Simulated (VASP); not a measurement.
Write the native input for VASP 6.6.1 that does the following.

| Quantity | Value |
| --- | --- |
| Task | single point |
| Functional | PBE |
| Potentials or basis | VASP PAW PBE potentials, release 64 (Cd, C, As) |
| Cutoff | 600 eV |
| k mesh | 6 × 6 × 2 |
| Occupations | fermi-dirac, width 0.02 eV |
| Spin | no spin polarisation |
| Dipole correction | no |
| Further INCAR settings | ALGO = Normal; EDIFF = 1e-06; NBANDS = 21 |

The structure of CdAs2C lies in POSCAR:

```
CdAs2C
1.0
    3.0347229467      0.0000000000      0.0000000000
   -1.5173614734      2.6281471653      0.0000000000
    0.0000000000      0.0000000000      9.2479045142
Cd C As
1 1 2
Direct
    0.3333333333      0.6666666667      0.0836718612
    0.6666666667      0.3333333333      0.5175185980
    0.3333333333      0.6666666667      0.4176920638
    0.6666666667      0.3333333333      0.7311174770
```

These files were run (other wordings do the same):

INCAR

```
  ALGO = Normal
  EDIFF = 1E-6
  ENCUT = 600
  GGA = PE
  GGA_COMPAT = F
  ISIF = 2
  ISMEAR = -1
  LASPH = T
  LCHARG = F
  LREAL = F
  LWAVE = F
  NBANDS = 21
  NELM = 120
  PREC = Accurate
  SIGMA = 0.02
```

KPOINTS

```
k-points
0
Gamma
  6 6 2
```

Potentials or basis: VASP PAW PBE potentials, release 64 (Cd, C, As).

Run with:

```bash
$ cat potpaw_PBE.64/Cd/POTCAR potpaw_PBE.64/C/POTCAR potpaw_PBE.64/As/POTCAR > POTCAR
$ mpirun -np 1 vasp_std > vasp.out
```

It gave:

| Item | Value |
| --- | --- |
| Pressure | 3.2 GPa |
| Largest force | 0.408 eV/Å |
| Band gap on the k mesh | zero (bands 13 and 14 overlap by 2.24 eV) |

Caveat: the k points lie up to 0.40 Å⁻¹ apart, too coarse for converged energies and pressures of a metal.

Wall time 31 s on 1 thread of Intel Xeon 8481C (shared host), peak memory 0.21 GiB.
